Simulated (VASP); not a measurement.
Wanted: the native input for a VASP 6.6.1 run.

| Item | Value |
| --- | --- |
| Task | single point |
| Functional | PBEsol |
| Potentials or basis | VASP PAW PBE potentials, release 64 (Li_sv) |
| Cutoff | 520 eV |
| k mesh | 18 × 18 × 18 |
| Occupations | gaussian, width 0.15 eV |
| Spin | no spin polarisation |
| Dipole correction | no |
| Further INCAR settings | ALGO = Normal; EDIFF = 1e-06; NBANDS = 8 |

The structure of Li lies in POSCAR:

```
Li
1.0
    0.0000000000      2.2680600000      2.1359400000
    2.2680600000      0.0000000000      2.1359400000
    2.2680600000      2.2680600000      0.0000000000
Li
1
Direct
    0.0000000000      0.0000000000      0.0000000000
```

This cell differs from its parent crystal: strain +0.030 along x and y, -0.030 along z.

One way to write it, as run:

INCAR

```
SYSTEM = Li
PREC     = Accurate       ! precision mode
ENCUT    = 520            ! plane-wave cutoff, eV
EDIFF    = 1E-6           ! SCF threshold, eV
ISMEAR   = 0              ! smearing method
SIGMA    = 0.15           ! smearing width, eV
LREAL    = .False.        ! projectors in reciprocal space
LASPH    = .True.         ! aspherical terms in the spheres
NELM     = 80             ! most SCF steps
ALGO     = Normal         ! electronic algorithm
ISIF     = 2              ! what is computed and relaxed
LWAVE    = .False.        ! write WAVECAR
LCHARG   = .False.        ! write CHGCAR
GGA      = PS             ! functional
NBANDS   = 8              ! bands
```

KPOINTS

```
Automatic mesh
0
Gamma
  18 18 18
  0 0 0
```

Potentials or basis: VASP PAW PBE potentials, release 64 (Li_sv).

Command:

```sh
$ cat potpaw_PBE.64/Li_sv/POTCAR > POTCAR
$ mpirun -np 1 vasp_std > vasp.out
```

It gave:

```yaml
Band_gap_on_the_k_mesh: zero (an odd number of electrons rules out a gap without spin polarisation)
```

Caveat: the cell differs from its parent crystal (strain +0.030 along x and y, -0.030 along z).

It took 26 s on 1 thread of Intel Xeon 8481C (shared host), peak memory 0.18 GiB.
